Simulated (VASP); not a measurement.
Input of a VASP 6.6.1 run:

File POSCAR:

```
CoO
1.0
    2.5705263100      0.0000000000      0.0000000000
    0.0000000000      2.5705263100      0.0000000000
    0.0000000000      0.0000000000      2.5705263100
Co O
1 1
Direct
    0.0000000000      0.0000000000      0.0000000000
    0.5000000000      0.5000000000      0.5000000000
```

INCAR.step1

```
SYSTEM = CoO
PREC     = Accurate       ! precision mode
ENCUT    = 520            ! plane-wave cutoff, eV
EDIFF    = 1E-5           ! SCF threshold, eV
ISMEAR   = -1             ! smearing method
SIGMA    = 0.05           ! smearing width, eV
LREAL    = .False.        ! projectors in reciprocal space
LASPH    = .True.         ! aspherical terms in the spheres
NELM     = 150            ! most SCF steps
ALGO     = Normal         ! electronic algorithm
ISIF     = 2              ! what is computed and relaxed
LWAVE    = .True.         ! write WAVECAR
LCHARG   = .False.        ! write CHGCAR
ISPIN    = 2              ! spin polarisation
MAGMOM   = 2 0            ! initial moments
LORBIT   = 11             ! projections on sites
LMAXMIX  = 4              ! l up to which the mixer works
NBANDS   = 18             ! bands
GGA      = PE             ! functional
```

File INCAR.step2:

```
SYSTEM = CoO
PREC     = Accurate       ! precision mode
ENCUT    = 520            ! plane-wave cutoff, eV
EDIFF    = 1E-7           ! SCF threshold, eV
ISMEAR   = -1             ! smearing method
SIGMA    = 0.05           ! smearing width, eV
LREAL    = .False.        ! projectors in reciprocal space
LASPH    = .True.         ! aspherical terms in the spheres
NELM     = 150            ! most SCF steps
ALGO     = Normal         ! electronic algorithm
ISIF     = 2              ! what is computed and relaxed
LWAVE    = .False.        ! write WAVECAR
LCHARG   = .False.        ! write CHGCAR
ISPIN    = 2              ! spin polarisation
MAGMOM   = 2 0            ! initial moments
LORBIT   = 11             ! projections on sites
LMAXMIX  = 4              ! l up to which the mixer works
GGA      = PE             ! functional
LHFCALC  = .True.         ! exact exchange
AEXX     = 0.25           ! exact-exchange fraction
HFSCREEN = 0.3            ! screening, 1/A
PRECFOCK = Normal       
NBANDS   = 18             ! bands
ISTART   = 1
```

File KPOINTS:

```
regular mesh
0
Gamma
  5 5 5
  0 0 0
```

Potentials or basis: VASP PAW PBE potentials, release 64 (Co, O).

Launch:

```bash
$ cat potpaw_PBE.64/Co/POTCAR potpaw_PBE.64/O/POTCAR > POTCAR
$ cp INCAR.step1 INCAR
$ mpirun -np 1 vasp_std > vasp.out
$ cp INCAR.step2 INCAR
$ mpirun -np 1 vasp_std > vasp.out
```

What does it give for the pressure?

13.3 GPa.

Predict the net moment.

3.00 μB per cell.

Caveat: the k points lie up to 0.49 Å⁻¹ apart; the PAW data sets were made with another functional, which shifts forces and pressure a little; a cell with one magnetic atom can't hold antiferromagnetic order, which such compounds often take.

The VASP run behind this (2 atoms in its input) needed 12 min of wall time on one MPI rank of Intel Xeon Platinum 8488C (Sapphire Rapids). The host was shared, so the time is rough.
